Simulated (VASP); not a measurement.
Hf, 2 atoms in the cell. Symmetry: P6_3/mmc, No. 194, hexagonal system. Conventional cell: a = 2.972 Å, b = 2.972 Å, c = 4.767 Å, α = 90.00°, β = 90.00°, γ = 120.00°. Within 3.9 Å of Hf (site symmetry -6m2) lie 12 Hf at 2.94 to 2.97 Å. 

| Property | Result |
| --- | --- |
| Program | VASP 6.6.1 |
| Task | vibrations by perturbation theory |
| Functional | LDA |
| Potentials or basis | VASP PAW LDA potentials, release 64 (Hf_pv) |
| Cutoff | 520 eV |
| k mesh | 16 × 16 × 10 |
| Occupations | gaussian, width 0.1 eV |
| Spin | no spin polarisation |
| Dipole correction | no |
| Further INCAR settings | ALGO = Normal; EDIFF = 1e-08; IBRION = 8; NSW = 1 |

Potentials or basis: VASP PAW LDA potentials, release 64 (Hf_pv).

The run is started by

```console
$ cat potpaw_LDA.64/Hf_pv/POTCAR > POTCAR
$ mpirun -np 1 vasp_std > vasp.out
```

Hardware: 1 thread of Intel(R) Xeon(R) Platinum 8259CL CPU @ 2.50GHz (Skylake/Cascade Lake) (shared host).

Task: How long does it take, and how much memory?

Result: Wall time 24 min on 1 thread of Intel(R) Xeon(R) Platinum 8259CL CPU @ 2.50GHz (Skylake/Cascade Lake), on a shared host, peak memory 0.8 GiB. Counts: scf iterations 54, k points 180.
